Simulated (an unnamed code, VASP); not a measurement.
## Two plane-wave programs on SiC

Contents of POSCAR:

```
SiC
1.0
    0.0196330134      2.1730733695      2.1730733695
    2.1730733695      0.0196330134      2.1730733695
    2.1730733695      2.1730733695      0.0196330134
Si C
1 1
Direct
    0.0004287372      0.0004287372      0.0004287372
    0.2495712628      0.2495712628      0.2495712628
```

The input INCAR.step1:

```
SYSTEM = SiC
  ALGO = Normal
  EDIFF = 1E-5
  ENCUT = 520
  GGA = PE
  ISIF = 2
  ISMEAR = 0
  LASPH = .True.
  LCHARG = .False.
  LREAL = .False.
  LWAVE = .True.
  NBANDS = 11
  NELM = 100
  PREC = Accurate
  SIGMA = 0.01
```

File INCAR.step2:

```
SYSTEM = SiC
  ALGO = Normal
  EDIFF = 1E-7
  ENCUT = 520
  GGA = PE
  HFSCREEN = 0.2079
  ISIF = 2
  ISMEAR = 0
  ISTART = 1
  LASPH = .True.
  LCHARG = .False.
  LHFCALC = .True.
  LREAL = .False.
  LWAVE = .False.
  NBANDS = 11
  NELM = 100
  PREC = Accurate
  PRECFOCK = Normal
  SIGMA = 0.01
```

File KPOINTS:

```
k-points
0
Gamma
  8 8 8
  0 0 0
```

Input for the unnamed code:

```yaml
crystal:
  lattice:
    - [0.0196330134, 2.1730733695, 2.1730733695]
    - [2.1730733695, 0.0196330134, 2.1730733695]
    - [2.1730733695, 2.1730733695, 0.0196330134]
  atoms:
    - { symbol: Si, position: [0.0004287372, 0.0004287372, 0.0004287372] }
    - { symbol: C, position: [0.2495712628, 0.2495712628, 0.2495712628] }
kpoints:
  mp_grid: { grid: [8, 8, 8] }
  band_path:
    path:
      - [0.0, 0.0, 0.0]
      - [-0.5, -0.5, 0.0]
      - [-0.375, -0.375, 0.25]
      - [-0.375, 0.0, 0.375]
      - [0.0, 0.0, 0.5]
      - [-0.5, -0.25, 0.25]
    npoints: 1
hamiltonian:
  xc: hse06
scf:
  occupations: { method: fixed }
  n_extra_bands: 4
output:
  forces: true
  stress: true
  eigenvalues: true
```

Change from the starting cell: epitaxial_111 strain -1.1%.

Alike in both runs: task single point; functional HSE06; k mesh 8 × 8 × 8; no spin polarisation.

|  | VASP | unnamed code |
| --- | --- | --- |
| version | VASP 6.6.1 | unnamed code |
| potentials or method | VASP PAW PBE potentials, release 64 (Si, C) | plane waves, PAW |
| plane-wave cutoff (eV) | 520 | 420 |
| occupations | gaussian, width 0.01 eV | fixed |
| valence electrons in the cell | 8 | 8 |

VASP gave:

```
gap on the k mesh at the Fermi level (eV)                     : 2.17
pressure (GPa)                                                : 3.4
traceless stress, the component that is largest in VASP (GPa) : -2.45
```

Task: What did the unnamed code give for the same quantities?

Result: gap on the k mesh at the Fermi level (eV): 2.16; pressure (GPa): 3.8; traceless stress, the component that is largest in VASP (GPa): -2.44.

The unnamed code's warnings: stress exchange threshold loose, stress scf threshold loose.
